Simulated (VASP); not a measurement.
Input of a VASP 6.6.1 run:

INCAR

```
SYSTEM = TeWO
PREC = Accurate
ENCUT = 520
EDIFF = 1E-6
ISMEAR = -1
SIGMA = 0.02
LREAL = .False.
LASPH = .True.
NELM = 80
ALGO = Normal
ISIF = 2
LWAVE = .False.
LCHARG = .True.
LDIPOL = .True.
IDIPOL = 3
DIPOL = 0.5 0.5 0.298
GGA = PE
LELF = .True.
LVHAR = .True.
LVACPOTAV = .True.
NBANDS = 20
```

File KPOINTS:

```
regular mesh
0
Gamma
  12 12 1
  0 0 0
```

File POSCAR:

```
TeWO
1.0
    3.0463538343      0.0000000000      0.0000000000
   -1.5231769172      2.7770734836      0.0000000000
    0.0000000000      0.0000000000     30.1707239296
W O Te
1 1 1
Direct
   -0.0002892332     -0.0005784665      0.3093700550
    0.3256872404      0.6513744808      0.3436855433
    0.6746019929      0.3492039857      0.2418516656
```

Potentials or basis: VASP PAW PBE potentials, release 64 (W_sv, O, Te).

Command:

```bash
$ cat potpaw_PBE.64/W_sv/POTCAR potpaw_PBE.64/O/POTCAR potpaw_PBE.64/Te/POTCAR > POTCAR
$ mpirun -np 1 vasp_std > vasp.out
```

**Question.** What does it give for the band gap on the k mesh?

**Answer.** 0.20 eV (least direct gap 0.44 eV).

**Question.** Predict the largest force.

**Answer.** 0.459 eV/Å.

Forces in eV/Å, atoms in the order of the input:
```
W    0.000 -0.013 -0.050
O    0.000  0.005  0.459
Te   0.000  0.008 -0.409
```

Caveat: the cell differs from its parent crystal (uniaxial x strain -5.0%); spin-orbit coupling is left out, which moves the levels of the heavy elements.

Cost: the PBE single point behind this (3 atoms in its input) took 5.6 min (wall time) on one MPI rank of Intel Xeon Platinum 8259CL (Skylake/Cascade Lake). The host was shared with other jobs.
